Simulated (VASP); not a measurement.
# Al7InAs8 (F-43m) in VASP: a series of runs, part 2 of 2

VASP 6.6.1. The steps go on from the part before.

**4. Relaxation of cell and atoms, PBEsol**

INCAR reads:

```
PREC = Accurate ; ENCUT = 600
EDIFF = 1E-7 ; ISMEAR = 0
SIGMA = 0.02 ; LREAL = Auto
LASPH = True ; NELM = 80
ALGO = Normal ; ISIF = 3
LWAVE = False ; LCHARG = False
GGA = PS ; IBRION = 2
NSW = 100 ; EDIFFG = -0.005
```

KPOINTS reads:

```
regular mesh
0
Gamma
  4 4 4
```

POSCAR reads:

```
Al7InAs8
1.0
    5.7262083323     -5.7262083323      0.0000000000
    5.7262083323      0.0000000000      5.7262083323
    0.0000000000     -5.7262083323      5.7262083323
In Al As
1 7 8
Direct
    0.5000000000      0.0000000000      0.0000000000
    0.5006032030      0.0006032030      0.4993967970
    0.5006032030      0.4993967970      0.0006032030
    0.5006032030      0.4993967970      0.4993967970
   -0.0006032030      0.0006032030      0.0006032030
   -0.0006032030      0.0006032030      0.4993967970
   -0.0006032030      0.4993967970      0.0006032030
    0.0000000000      0.5000000000      0.5000000000
    0.3694100628      0.3917698117      0.8694100628
    0.3749079205      0.3750306932      0.3750306932
    0.3694100628      0.8694100628      0.8694100628
    0.3694100628      0.8694100628      0.3917698117
    0.8750306932      0.3750306932      0.8749079205
    0.8750306932      0.3750306932      0.3750306932
    0.8917698117      0.8694100628      0.8694100628
    0.8750306932      0.8749079205      0.3750306932
```

Potentials or basis: VASP PAW PBE potentials, release 64 (In_d, Al, As).

Command:

```sh
$ cat potpaw_PBE.64/In_d/POTCAR potpaw_PBE.64/Al/POTCAR potpaw_PBE.64/As/POTCAR > POTCAR
$ mpirun -np 1 vasp_std > vasp.out
```

OUTCAR:

```text
PREC = Accurate
   ENCUT = 600
   EDIFF = 1E-7
   ISMEAR = 0
   LREAL = Auto
   LASPH = True
   NELM = 80
   ISIF = 3
   GGA = PS
   IBRION = 2
   NSW = 100
   EDIFFG = -0.005

 ion  position               nearest neighbor table
   1  0.500  0.000  0.000-  11 2.59   9 2.59  12 2.59  15 2.59
   2  0.501  0.001  0.499-  12 2.45  11 2.45  10 2.48  16 2.48
   3  0.501  0.499  0.001-   9 2.45  11 2.45  10 2.48  13 2.48
   4  0.501  0.499  0.499-   9 2.45  12 2.45  10 2.48  14 2.48
   5  0.999  0.001  0.001-  15 2.45  11 2.45  13 2.48  16 2.48
   6  0.999  0.001  0.499-  12 2.45  15 2.45  16 2.48  14 2.48
[... 8 lines left out ...]
  15  0.892  0.869  0.869-   5 2.45   6 2.45   7 2.45   1 2.59
  16  0.875  0.875  0.375-   6 2.48   5 2.48   2 2.48   8 2.48

  LATTYP: Found a face centered cubic cell.
 ALAT       =    11.4524166646

  Lattice vectors:

 A1 = (   5.7262083323,  -5.7262083323,   0.0000000000)
 A2 = (   5.7262083323,   0.0000000000,   5.7262083323)
 A3 = (   0.0000000000,  -5.7262083323,   5.7262083323)

Analysis of symmetry for initial positions (statically):
=====================================================================
 Subroutine PRICEL returns:
 Original cell was already a primitive cell.

 Routine SETGRP: Setting up the symmetry group for a
[... 172 lines left out ...]

--------------------------------------- Ionic step        1  -------------------------------------------

 number of electron      73.9999999 magnetization

 Free energy of the ion-electron system (eV)
  ---------------------------------------------------
  ext. energy  EPLUGINS =         0.00000000
  ---------------------------------------------------
  free energy    TOTEN  =       -78.82643824 eV

  energy without entropy =      -78.82643824  energy(sigma->0) =      -78.82643824

------------------------ aborting loop because EDIFF is reached ----------------------------------------

  FORCE on cell =-STRESS in cart. coord.  units (eV):
  Direction    XX          YY          ZZ          XY          YZ          ZX
  --------------------------------------------------------------------------------------
  -------------------------------------------------------------------------------------
  Total        0.3825320      0.3825320      0.3825320      0.0000000      0.0000000      0.0000000
  in kB        1.6321006      1.6321006      1.6321006      0.0000000      0.0000000      0.0000000
  external PRESSURE =       1.6321006 kB  Pullay stress =       0.0000000 kB
[... 187 lines left out ...]
--------------------------------------- Ionic step        5  -------------------------------------------

 number of electron      73.9999999 magnetization

 Free energy of the ion-electron system (eV)
  ---------------------------------------------------
  ext. energy  EPLUGINS =         0.00000000
  ---------------------------------------------------
  free energy    TOTEN  =       -78.82797574 eV

  energy without entropy =      -78.82797574  energy(sigma->0) =      -78.82797574

 E-fermi :   3.9673     XC(G=0):  -9.1753

 val. band max:        3.8261668408   @ k =   0.0000   0.0000   0.0000
 cond. band min:       5.1593178089   @ k =   0.0000   0.0000   0.0000
 fundamental gap:      1.3331509681
 Fermi energy:         3.9672704928

 k-point     1 :       0.0000    0.0000    0.0000
  band No.  band energies     occupation
      1     -10.1377      2.00000
      2     -10.1377      2.00000
      3     -10.1377      2.00000
      4      -9.9817      2.00000
      5      -9.9817      2.00000
      6      -8.0280      2.00000
[... 424 lines left out ...]
  FREE ENERGIE OF THE ION-ELECTRON SYSTEM (eV)
  ---------------------------------------------------
  free  energy   TOTEN  =       -78.8279757415 eV

  energy  without entropy=      -78.8279757415  energy(sigma->0) =      -78.82797574

 reached required accuracy - stopping structural energy minimisation
```

CONTCAR:

```text
Al7InAs8
   1.00000000000000
     5.7308341831939318   -5.7308341831939318    0.0000000000000000
     5.7308341831939318    0.0000000000000000    5.7308341831939318
     0.0000000000000000   -5.7308341831939318    5.7308341831939318
  In              Al              As
     1     7     8
Direct
     0.5000000000000000    0.0000000000000000    0.0000000000000000
     0.5004615516008012    0.0004615516008012    0.4995384483991988
     0.5004615516008012    0.4995384483991988    0.0004615516008012
     0.5004615516008012    0.4995384483991988    0.4995384483991988
     0.9995384483991988    0.0004615516008012    0.0004615516008012
     0.9995384483991988    0.0004615516008012    0.4995384483991988
[... 8 lines left out ...]
     0.8907452591923960    0.8697515803025353    0.8697515803025353
     0.8750237555425778    0.8749287334722754    0.3750237555425778

  0.00000000E+00  0.00000000E+00  0.00000000E+00
  0.00000000E+00  0.00000000E+00  0.00000000E+00
  0.00000000E+00  0.00000000E+00  0.00000000E+00
  0.00000000E+00  0.00000000E+00  0.00000000E+00
  0.00000000E+00  0.00000000E+00  0.00000000E+00
  0.00000000E+00  0.00000000E+00  0.00000000E+00
[... 8 lines left out ...]
  0.00000000E+00  0.00000000E+00  0.00000000E+00
  0.00000000E+00  0.00000000E+00  0.00000000E+00
```

It took 10 min on 1 thread of Intel Xeon 6975P-C (Granite Rapids), shared host; peak memory 0.82 GiB.

Results:

| Quantity | Value |
| --- | --- |
| Free energy | -78.8280 eV |
| Relaxed volume | 23.53 Å³/atom |
| Relaxed cell | a = 8.105 Å, b = 8.105 Å, c = 8.105 Å, α = 60.00°, β = 60.00°, γ = 60.00° |
| Space group after relaxing (to 0.05 Å) | F-43m (No. 216) |
| Energy gained by relaxing | 0.1 meV/atom |
| Ionic steps | 5 |
| Pressure after relaxing | 0.0 GPa |
| Largest force after relaxing | 0.004 eV/Å |
| Band gap on the k mesh | 1.33 eV, direct |

Forces on the atoms (eV/Å):
```
In   0.000  0.000  0.000
Al  -0.004  0.000  0.000
Al   0.000  0.004  0.000
Al   0.000  0.000  0.004
Al   0.000  0.000 -0.004
Al   0.000 -0.004  0.000
Al   0.004  0.000  0.000
Al   0.000  0.000  0.000
As   0.000  0.000  0.000
As   0.001 -0.001 -0.001
As   0.000  0.000  0.000
As   0.000  0.000  0.000
As  -0.001 -0.001  0.001
As  -0.001  0.001 -0.001
As   0.000  0.000  0.000
As   0.001  0.001  0.001
```

Step by step:
```
step  energy change (eV)  largest force (eV/Å)  pressure (GPa)  volume (Å³)
   1              0.0000                0.0746            0.16       375.52
   2             -0.0012                0.0356           -0.08       376.82
   3             -0.0012                0.0371           -0.07       376.77
   4             -0.0015                0.0073           -0.02       376.50
   5             -0.0015                0.0036            0.00       376.43
```

Final structure:
```xyz
16
Lattice="5.7308 -5.7308 0.0000 5.7308 0.0000 5.7308 0.0000 -5.7308 5.7308" Properties=species:S:1:pos:R:3 pbc="T T T"
In    2.8654   -2.8654    0.0000
Al    2.8707   -5.7308    2.8654
Al    5.7308   -2.8707    2.8654
Al    5.7308   -5.7308    5.7255
Al    5.7308   -5.7308    0.0053
Al    5.7308   -8.5910    2.8654
Al    8.5910   -5.7308    2.8654
Al    2.8654   -2.8654    5.7308
As    4.3583   -7.1034    7.2237
As    4.2979   -4.2979    4.2984
As    7.1034   -7.1034    9.9688
As    7.1034   -4.3583    7.2237
As    7.1638  -10.0287    7.1633
As    7.1638   -7.1638    4.2984
As   10.0891  -10.0891    9.9688
As   10.0287   -7.1638    7.1633
```

Caveat: the PAW data sets were made with another functional, which shifts forces and pressure a little; spin-orbit coupling is left out, which moves the levels of the heavy elements. A k mesh can miss the band edges.
